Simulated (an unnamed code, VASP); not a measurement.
## Two plane-wave programs on Sn3Se

The input INCAR:

```
SYSTEM = Sn3Se
PREC = Accurate ; ENCUT = 520
EDIFF = 1E-6 ; ISMEAR = 0
SIGMA = 0.15 ; LREAL = .False.
LASPH = .True. ; NELM = 80
ALGO = Normal ; ISIF = 2
LWAVE = .False. ; LCHARG = .False.
GGA = PE ; NBANDS = 32
```

File KPOINTS:

```
Automatic mesh
0
Gamma
  12 12 12
  0 0 0
```

Contents of POSCAR:

```
Sn3Se
1.0
    4.9900508485     -0.9980101697     -0.9980101697
   -0.9980101697      4.9900508485     -0.9980101697
   -0.9980101697     -0.9980101697      4.9900508485
Sn Se
3 1
Direct
    0.0000000000      0.5000000000      0.5000000000
    0.5000000000      0.0000000000      0.5000000000
    0.5000000000      0.5000000000      0.0000000000
    0.0000000000      0.0000000000      0.0000000000
```

Input for the unnamed code:

```yaml
crystal:
  lattice:
    - [4.9900508485, -0.9980101697, -0.9980101697]
    - [-0.9980101697, 4.9900508485, -0.9980101697]
    - [-0.9980101697, -0.9980101697, 4.9900508485]
  atoms:
    - { symbol: Sn, position: [0.0, 0.5, 0.5] }
    - { symbol: Sn, position: [0.5, 0.0, 0.5] }
    - { symbol: Sn, position: [0.5, 0.5, 0.0] }
    - { symbol: Se, position: [0.0, 0.0, 0.0] }
basis:
  ecutwfc: 420
kpoints:
  mp_grid: { grid: [12, 12, 12] }
hamiltonian:
  xc: pbe
scf:
  occupations: { method: gaussian, width: 0.15 }
output:
  forces: true
  stress: true
  eigenvalues: true
```

Alike in both runs: task single point; functional PBE; k mesh 12 × 12 × 12; occupations gaussian, width 0.15 eV; no spin polarisation.

|  | VASP | unnamed code |
| --- | --- | --- |
| version | VASP 6.6.1 | unnamed code |
| potentials or method | VASP PAW PBE potentials, release 64 (Sn_d, Se) | scalar-relativistic, plane waves, PAW |
| plane-wave cutoff (eV) | 520 | 420 |
| valence electrons in the cell | 48 | 58 |

The unnamed code gave:

| Item | Value |
| --- | --- |
| gap on the k mesh at the Fermi level (eV) | none |
| pressure (GPa) | 2.3 |

Problem. Which values does VASP return?

Solution. gap on the k mesh at the Fermi level (eV): none; pressure (GPa): 2.2.

A gap of «none» marks a metal or a gap that the smearing closes. VASP's potentials hold 48 valence electrons a cell and the unnamed code's 58, so a difference there can come from the potentials and not from the codes.

Cost of the runs:

- unnamed code: 15 s of wall time on 1 thread of an Intel Xeon Platinum 8259CL (Skylake/Cascade Lake), started by `dft run input.yaml --threads 1 --pin off --max-ram 2560MiB --backend cpu --events-out ev --progress --plain --runs-dir out`.

Each run was timed once on a host shared with other jobs, which can slow it. A time includes anything else that the run computed. The unnamed code was a development build. These times show the scale of the cost.
